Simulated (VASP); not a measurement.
# In3PN2 (C2/m) in VASP: single point with PBE

Aim: the single point of In3PN2 with PBE.

All numbers are computed with VASP 6.6.1; they aren't measurements. Logs are shortened: lines on timing, memory, paths and dates and some standing lists are left out, and cuts for length are marked.

**1. The cell of the first run**

The structure is monoclinic, space group C2/m (No. 12). The conventional cell has a = 6.927 Å, b = 10.631 Å, c = 3.380 Å, α = 90.00°, β = 115.31°, γ = 90.00°. Within 2.8 Å of In (site symmetry -1) lie 2 N at 2.08 Å. Within 3.0 Å of In (site symmetry 2/m) lie 4 N at 2.27 Å. P (site symmetry 2/m) has 10 In at 3.14 to 4.06 Å and 2 P at 3.38 Å and 10 N at 3.78 to 3.96 Å within 4.1 Å. Within 2.8 Å of N (site symmetry 2) lie 4 In at 2.08 to 2.27 Å.

The cell was generated, and may not be a known phase.

**2. Single point, PBE**

File INCAR:

```
PREC = Accurate
ENCUT = 600
EDIFF = 1E-6
ISMEAR = 0
SIGMA = 0.15
LREAL = False
LASPH = True
NELM = 120
ALGO = Normal
ISIF = 2
LWAVE = False
LCHARG = False
GGA = PE
NBANDS = 36
GGA_COMPAT = False
```

File KPOINTS:

```
regular mesh
0
Gamma
  2 2 3
```

File POSCAR:

```
In3PN2
1.0
    3.5576118770     -5.3152999989     -0.8683219251
    3.5576118770      5.3152999989     -0.8683219251
   -1.0176648092      0.0000000000      3.2227930736
In P N
3 1 2
Direct
    0.0000000000      0.5000000000      0.5000000000
    0.5000000000      0.0000000000      0.5000000000
    0.5000000000      0.5000000000      0.5000000000
    0.0000000000      0.0000000000      0.0000000000
    0.6419696788      0.3580303212      0.0000000000
    0.3580303212      0.6419696788      0.0000000000
```

Potentials or basis: VASP PAW PBE potentials, release 64 (In_d, P, N).

Command:

```console
$ cat potpaw_PBE.64/In_d/POTCAR potpaw_PBE.64/P/POTCAR potpaw_PBE.64/N/POTCAR > POTCAR
$ mpirun -np 1 vasp_std > vasp.out
```

OUTCAR:

```text
PREC = Accurate
   ENCUT = 600
   EDIFF = 1E-6
   ISMEAR = 0
   LREAL = False
   LASPH = True
   NELM = 120
   ISIF = 2
   GGA = PE

 ion  position               nearest neighbor table
   1  0.000  0.500  0.500-   6 2.08   5 2.08   4 3.17   4 3.17   3 3.23   3 3.23   2 3.46   2 3.46
                             2 3.66   2 3.66   3 3.93   3 3.93
   2  0.500  0.000  0.500-   5 2.08   6 2.08   4 3.17   4 3.17   3 3.23   3 3.23   1 3.46   1 3.46
                             1 3.66   1 3.66   3 3.93   3 3.93
   3  0.500  0.500  0.500-   5 2.27   6 2.27   5 2.27   6 2.27   4 3.14   4 3.14   1 3.23   2 3.23
                             1 3.23   2 3.23   2 3.93   1 3.93   1 3.93   2 3.93
   4  0.000  0.000  0.000-   3 3.14   3 3.14   1 3.17   1 3.17   2 3.17   2 3.17
   5  0.642  0.358  0.000-   1 2.08   2 2.08   3 2.27   3 2.27
   6  0.358  0.642  0.000-   2 2.08   1 2.08   3 2.27   3 2.27

  Warning from LATTYP: Got some problem with cell dimensions!
  Tried to take original basis but could not verify dimensions!
  LATTYP: Found a base centered monoclinic cell.
 ALAT       =     6.9267208682
 B/A-ratio  =     1.5347233128
 C/A-ratio  =     0.4879149123
 COS(beta)  =    -0.4274396416

  Lattice vectors:

 A1 = (  -2.5399470678,   5.3152999989,  -2.3544711485)
 A2 = (  -2.5399470678,  -5.3152999989,  -2.3544711485)
 A3 = (  -1.0176648092,   0.0000000000,   3.2227930736)

Analysis of symmetry for initial positions (statically):
=====================================================================
 Subroutine PRICEL returns:
 Original cell was already a primitive cell.

 Routine SETGRP: Setting up the symmetry group for a
 base centered monoclinic supercell.

 Subroutine GETGRP returns: Found  4 space group operations
 (whereof  4 operations were pure point group operations)
 out of a pool of  4 trial point group operations.

The static configuration has the point symmetry C_2h.

Analysis of symmetry for dynamics (positions and initial velocities):
=====================================================================
 Subroutine PRICEL returns:
 Original cell was already a primitive cell.

 Routine SETGRP: Setting up the symmetry group for a
 base centered monoclinic supercell.

 Subroutine GETGRP returns: Found  4 space group operations
 (whereof  4 operations were pure point group operations)
 out of a pool of  4 trial point group operations.

The dynamic configuration has the point symmetry C_2h.

 Subroutine INISYM returns: Found  4 space group operations
 (whereof  4 operations are pure point group operations),
 and found     1 'primitive' translations

----------------------------------------------------------------------------------------

                                     Primitive cell

  volume of cell :     112.4907

  direct lattice vectors                    reciprocal lattice vectors
     3.557611877 -5.315299999 -0.868321925     0.152280201 -0.094068068  0.048085682
     3.557611877  5.315299999 -0.868321925     0.152280201  0.094068068  0.048085682
    -1.017664809  0.000000000  3.222793074     0.082058162  0.000000000  0.336201450

  length of vectors
     6.454688165  6.454688165  3.379650405     0.185338322  0.185338322  0.346070739

  position of ions in fractional coordinates (direct lattice)
     1.000000000  0.500000000  0.500000000
     0.500000000  1.000000000  0.500000000
     0.500000000  0.500000000  0.500000000
     0.000000000  0.000000000  0.000000000
     0.641969679  0.358030321  0.000000000
     0.358030321  0.641969679  0.000000000

  ion indices of the primitive-cell ions
   primitive index   ion index
                 1           1
                 2           2
                 3           3
                 4           4
                 5           5
                 6           6

----------------------------------------------------------------------------------------

 KPOINTS: regular mesh

Automatic generation of k-mesh.
 Grid dimensions read from file:
 generate k-points for:    2    2    3

 Generating k-lattice:

  Cartesian coordinates                     Fractional coordinates (reciprocal lattice)
     0.076140100 -0.047034034  0.024042841     0.500000000 -0.000000000  0.000000000
     0.076140100  0.047034034  0.024042841    -0.000000000  0.500000000  0.000000000
     0.027352721  0.000000000  0.112067150     0.000000000  0.000000000  0.333333333

  Length of vectors
     0.092669161  0.092669161  0.115356913

  Shift w.r.t. Gamma in fractional coordinates (k-lattice)
     0.000000000  0.000000000  0.000000000

 Subroutine IBZKPT returns following result:
 ===========================================

 Found      6 irreducible k-points:

 Following reciprocal coordinates:
            Coordinates               Weight
  0.000000  0.000000  0.000000      1.000000
  0.500000 -0.000000  0.000000      2.000000
  0.500000  0.500000  0.000000      1.000000
  0.000000  0.000000  0.333333      2.000000
  0.500000 -0.000000  0.333333      4.000000
  0.500000  0.500000  0.333333      2.000000
   k-points           NKPTS =      6   k-points in BZ     NKDIM =      6   number of bands    NBANDS=     36
   number of dos      NEDOS =    301   number of ions     NIONS =      6
   total plane-waves  NPLWV =  81648
   dimension x,y,z NGX =    54 NGY =   54 NGZ =   28
   dimension x,y,z NGXF=   108 NGYF=  108 NGZF=   56
   ions per type =               3   1   2
   NGX,Y,Z   is equivalent  to a cutoff of  13.91, 13.91, 13.77 a.u.
   NGXF,Y,Z  is equivalent  to a cutoff of  27.82, 27.82, 27.55 a.u.
 SYSTEM =  unknown system
   PREC   = accura    normal or accurate (medium, high low for compatibility)
   ISTART =      0    job   : 0-new  1-cont  2-samecut
   ICHARG =      2    charge: 1-file 2-atom 10-const
   ISPIN  =      1    spin polarized calculation?
   LNONCOLLINEAR =      F non collinear calculations
   LSORBIT =      F    spin-orbit coupling
   LASPH  =      T    aspherical Exc in radial PAW
   ENCUT  =  600.0 eV  44.10 Ry    6.64 a.u.  12.89 12.89  6.75*2*pi/ulx,y,z
   NELM   =    120;   NELMIN=  2; NELMDL= -5     # of ELM steps
   EDIFF  = 0.1E-05   stopping-criterion for ELM
   LREAL  =      F    real-space projection
   EDIFFG = 0.1E-04   stopping-criterion for IOM
   NSW    =      0    number of steps for IOM
   IBRION =     -1    ionic relax: 0-MD 1-quasi-New 2-CG
   NFREE  =      0    steps in history (QN), initial steepest desc. (CG)
   ISIF   =      2    stress and relaxation
   ISYM   =      2    0-nonsym 1-usesym 2-fastsym
   POTIM  = 0.5000    time-step for ionic-motion
   TEBEG  =    0.0;   TEEND  =   0.0 temperature during run
   PSTRESS=    0.0 pullay stress
   NELECT =      54.0000    total number of electrons
   NUPDOWN=      -1.0000    fix difference up-down
   EMIN   =  10.00;   EMAX   =-10.00  energy-range for DOS
   EFERMI =   0.00;   METHOD = LEGACY
   ISMEAR =     0;   SIGMA  =   0.15  broadening in eV -4-tet -1-fermi 0-gaus
   EFERMI_NEDOS =   21; number of points for ismear=-14 and -15
   IALGO  =     38    algorithm
   IMIX   =      4    mixing-type and parameters
     AMIX     =   0.40;   BMIX     =  1.00
     AMIX_MAG =   1.60;   BMIX_MAG =  1.00
  volume/ion in A,a.u.               =      18.75       126.52
  Fermi-wavevector in a.u.,A,eV,Ry     =   1.281840  2.422326 22.355921  1.643114
  Thomas-Fermi vector in A             =   2.414186
   LORBIT       =      0    0 simple, 1 ext, 2 COOP (PROOUT), +10 PAW based schemes
   GGA     = PE    functional components
   LHFCALC =     F    Hartree Fock is set to
   AEXX    =    0.0000 exact exchange contribution
   IVDW    =     0    specifies the selected vdW correction
   LEPSILON=     F    determine dielectric tensor
   LRPA    =     F    only Hartree local field effects (RPA)
 non-spin polarized calculation
 Gauss-broadening in eV      SIGMA  =   0.15
  energy-cutoff  :      600.00
  volume of cell :      112.49
 maximum number of plane-waves:      3762
 NGX is ok and might be reduce to    54

 number of electron      53.9999999 magnetization

 Free energy of the ion-electron system (eV)
  ---------------------------------------------------
  ext. energy  EPLUGINS =         0.00000000
  ---------------------------------------------------
  free energy    TOTEN  =       -26.49136229 eV

  energy without entropy =      -26.49134716  energy(sigma->0) =      -26.49135473

 E-fermi :   7.0823     XC(G=0): -10.3135

 val. band max:        6.6860753394   @ k =   0.5000   0.5000   0.0000
 cond. band min:       7.4936441257   @ k =   0.0000   0.0000   0.3333
 fundamental gap:      0.8075687864
 Fermi energy:         7.0822510099

 k-point     1 :       0.0000    0.0000    0.0000
  band No.  band energies     occupation
      1     -10.3146      2.00000
      2      -8.5394      2.00000
      3      -8.3894      2.00000
      4      -8.3166      2.00000
      5      -8.2654      2.00000
      6      -8.2185      2.00000
[... 28 lines left out ...]
     35      14.4120      0.00000
     36      15.0636      0.00000

 k-point     2 :       0.5000   -0.0000    0.0000
  band No.  band energies     occupation
      1      -9.8387      2.00000
      2      -9.4502      2.00000
      3      -8.3952      2.00000
      4      -8.3787      2.00000
      5      -8.2571      2.00000
      6      -8.2165      2.00000
[... 28 lines left out ...]
     35      13.1005      0.00000
     36      14.2540      0.00000

 k-point     3 :       0.5000    0.5000    0.0000
  band No.  band energies     occupation
      1      -9.9932      2.00000
      2      -9.0222      2.00000
      3      -8.4854      2.00000
      4      -8.3699      2.00000
      5      -8.2687      2.00000
      6      -8.2477      2.00000
[... 28 lines left out ...]
     35      13.5575      0.00000
     36      14.5213      0.00000

 k-point     4 :       0.0000    0.0000    0.3333
  band No.  band energies     occupation
      1      -9.9960      2.00000
      2      -9.2119      2.00000
      3      -8.3771      2.00000
      4      -8.3126      2.00000
      5      -8.3122      2.00000
      6      -8.2505      2.00000
[... 28 lines left out ...]
     35      12.1727      0.00000
     36      13.7798      0.00000

 k-point     5 :       0.5000   -0.0000    0.3333
  band No.  band energies     occupation
      1     -10.0801      2.00000
      2      -8.9906      2.00000
      3      -8.3299      2.00000
      4      -8.2924      2.00000
      5      -8.2765      2.00000
      6      -8.2577      2.00000
[... 28 lines left out ...]
     35      12.6996      0.00000
     36      12.9395      0.00000

 k-point     6 :       0.5000    0.5000    0.3333
  band No.  band energies     occupation
      1      -9.8466      2.00000
      2      -9.3767      2.00000
      3      -8.3398      2.00000
      4      -8.2875      2.00000
      5      -8.2529      2.00000
      6      -8.2294      2.00000
[... 28 lines left out ...]
     35      11.7371      0.00000
     36      12.8781      0.00000

------------------------ aborting loop because EDIFF is reached ----------------------------------------

  FORCE on cell =-STRESS in cart. coord.  units (eV):
  Direction    XX          YY          ZZ          XY          YZ          ZX
  --------------------------------------------------------------------------------------
  -------------------------------------------------------------------------------------
  Total        0.3172394      0.1283757      0.3296330      0.0000000      0.0000000     -0.2115964
  in kB        4.5183611      1.8284234      4.6948797      0.0000000      0.0000000     -3.0137140
  external PRESSURE =       3.6805547 kB  Pullay stress =       0.0000000 kB

 VOLUME and BASIS-vectors are now :
 -----------------------------------------------------------------------------
  energy-cutoff  :      600.00
  volume of cell :      112.49
      direct lattice vectors                 reciprocal lattice vectors
     3.557611877 -5.315299999 -0.868321925     0.152280201 -0.094068068  0.048085682
     3.557611877  5.315299999 -0.868321925     0.152280201  0.094068068  0.048085682
    -1.017664809  0.000000000  3.222793074     0.082058162  0.000000000  0.336201450

 POSITION                                       TOTAL-FORCE (eV/Angst)
 -----------------------------------------------------------------------------------
      1.26997      2.65765      1.17724        -0.000000      0.000000     -0.000000
      1.26997     -2.65765      1.17724        -0.000000      0.000000     -0.000000
      3.04878      0.00000      0.74307        -0.000000      0.000000     -0.000000
      0.00000      0.00000      0.00000        -0.000000      0.000000     -0.000000
      3.55761     -1.50922     -0.86832         0.000000     -0.029435     -0.000000
      3.55761      1.50922     -0.86832        -0.000000      0.029435      0.000000
 -----------------------------------------------------------------------------------
    total drift:                                0.000000      0.000000      0.000000

  FREE ENERGIE OF THE ION-ELECTRON SYSTEM (eV)
  ---------------------------------------------------
  free  energy   TOTEN  =       -26.4913622927 eV

  energy  without entropy=      -26.4913471579  energy(sigma->0) =      -26.49135473
```

Run time: 76 s. Hardware: 1 thread of Intel Xeon (Emerald Rapids), shared host; peak memory 0.27 GiB.

Results:

```
Free energy            : -26.4914 eV
Pressure               : 0.4 GPa
Largest force          : 0.029 eV/Å
Band gap on the k mesh : 0.81 eV (least direct gap 1.36 eV)
```

Forces on the atoms (eV/Å):
```
In   0.000  0.000  0.000
In   0.000  0.000  0.000
In   0.000  0.000  0.000
P    0.000  0.000  0.000
N    0.000 -0.029  0.000
N    0.000  0.029  0.000
```

Stress tensor (GPa, compression positive):
```
 0.45  0.00 -0.30
 0.00  0.18  0.00
-0.30  0.00  0.47
```

Caveat: the k points lie up to 0.70 Å⁻¹ apart; spin-orbit coupling is left out, which moves the levels of the heavy elements. A k mesh can miss the band edges.
